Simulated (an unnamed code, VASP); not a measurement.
AlCu3: VASP beside the unnamed code

The input POSCAR:

```
AlCu3
1.0
    4.2363312336      0.0000000000      0.0000000000
    0.0000000000      5.2085528292      0.0000000000
    0.0000000000      0.0000000000      4.5318035002
Al Cu
2 6
Direct
    0.0000000000      0.0000000000      0.1655793487
    0.5000000000      0.5000000000      0.8344206513
    0.0000000000      0.5000000000      0.1669837825
    0.5000000000      0.0000000000      0.8330162175
    0.0000000000      0.2508511036      0.6648555796
    0.0000000000      0.7491488964      0.6648555796
    0.5000000000      0.2491488964      0.3351444204
    0.5000000000      0.7508511036      0.3351444204
```

File INCAR.step1:

```
SYSTEM = AlCu3
PREC = Accurate
ENCUT = 520
ISMEAR = 0
SIGMA = 0.1
LREAL = .False.
LASPH = .True.
NELM = 100
NBANDS = 46
GGA = PE
ALGO = Normal
EDIFF = 1E-4
LWAVE = .True.
LCHARG = .False.
```

File INCAR.step2:

```
SYSTEM = AlCu3
PREC = Accurate
ENCUT = 520
EDIFF = 1E-7
ISMEAR = 0
SIGMA = 0.1
LREAL = .False.
LASPH = .True.
NELM = 100
ALGO = Normal
ISIF = 2
LWAVE = .False.
LCHARG = .False.
METAGGA = R2SCAN
LMIXTAU = .True.
NBANDS = 46
ISTART = 1
```

Contents of KPOINTS:

```
regular mesh
0
Gamma
  10 8 8
  0 0 0
```

Input for the unnamed code:

```yaml
crystal:
  lattice:
    - [4.2363312336, 0.0, 0.0]
    - [0.0, 5.2085528292, 0.0]
    - [0.0, 0.0, 4.5318035002]
  atoms:
    - { symbol: Al, position: [0.0, 0.0, 0.1655793487] }
    - { symbol: Al, position: [0.5, 0.5, 0.8344206513] }
    - { symbol: Cu, position: [0.0, 0.5, 0.1669837825] }
    - { symbol: Cu, position: [0.5, 0.0, 0.8330162175] }
    - { symbol: Cu, position: [0.0, 0.2508511036, 0.6648555796] }
    - { symbol: Cu, position: [0.0, 0.7491488964, 0.6648555796] }
    - { symbol: Cu, position: [0.5, 0.2491488964, 0.3351444204] }
    - { symbol: Cu, position: [0.5, 0.7508511036, 0.3351444204] }
basis:
  ecutwfc: 500
kpoints:
  mp_grid: { grid: [10, 8, 8] }
  band_path:
    path:
      - [[0.0, 0.0, 0.0], [0.5, 0.0, 0.0], [0.5, 0.5, 0.0], [0.0, 0.5, 0.0], [0.0, 0.0, 0.0], [0.0, 0.0, 0.5], [0.5, 0.0, 0.5], [0.5, 0.5, 0.5], [0.0, 0.5, 0.5], [0.0, 0.0, 0.5]]
      - [[0.5, 0.0, 0.0], [0.5, 0.0, 0.5]]
      - [[0.0, 0.5, 0.0], [0.0, 0.5, 0.5]]
      - [[0.5, 0.5, 0.0], [0.5, 0.5, 0.5]]
    npoints: 14
hamiltonian:
  xc: r2scan
scf:
  occupations: { method: gaussian, width: 0.1 }
  n_extra_bands: 20
output:
  forces: true
  stress: true
  eigenvalues: true
  populations: true
  dos: { projected: true, de: 0.02, nscf_kmesh: { grid: [12, 10, 10] } }
  bader: true
  write_density: true
  write_potential: true
  elf: true
  volumetric_format: npy
```

Alike in both runs: task single point; functional r2SCAN; k mesh 10 × 8 × 8; occupations gaussian, width 0.1 eV; no spin polarisation.

|  | VASP | unnamed code |
| --- | --- | --- |
| version | VASP 6.6.1 | unnamed code |
| potentials or method | VASP PAW PBE potentials, release 64 (Al, Cu), cutoff 520 eV | scalar-relativistic, plane waves, PAW |
| valence electrons in the cell | 72 | 120 |

```csv
,VASP,unnamed code,unnamed code less VASP
gap on the k mesh at the Fermi level (eV),none,none,-
pressure (GPa),-4.8,-5.1,-0.28
"traceless stress, the component that is largest in VASP (GPa)",-0.13,-0.02,+0.109
rms of the force components (eV/Å),0.010,0.010,+0.0009
```

VASP's potentials were made for PBE, not for r2SCAN. Atom by atom the forces differ by 0.001 eV/Å (rms over components). A gap of «none» marks a metal or a gap that the smearing closes. VASP's potentials hold 72 valence electrons a cell and the unnamed code's 120, so a difference there can come from the potentials and not from the codes.

How long it took:

|  | VASP | unnamed code |
| --- | --- | --- |
| wall time | not given | 7.1 min |
| run on | 1 core | 1 thread |
| processor | virtual AMD Turin | Intel Xeon Platinum 8259CL (Skylake/Cascade Lake) |
| launch command | `mpirun -np 1 vasp_std > vasp.out` | `dft run input.yaml --threads 1 --pin off --max-ram 2560MiB --backend cpu --events-out ev --progress --plain --runs-dir out` |

Each time is that of a single run on a shared host, so it is rough. A run may also have computed things that aren't shown. The unnamed code was a development build.
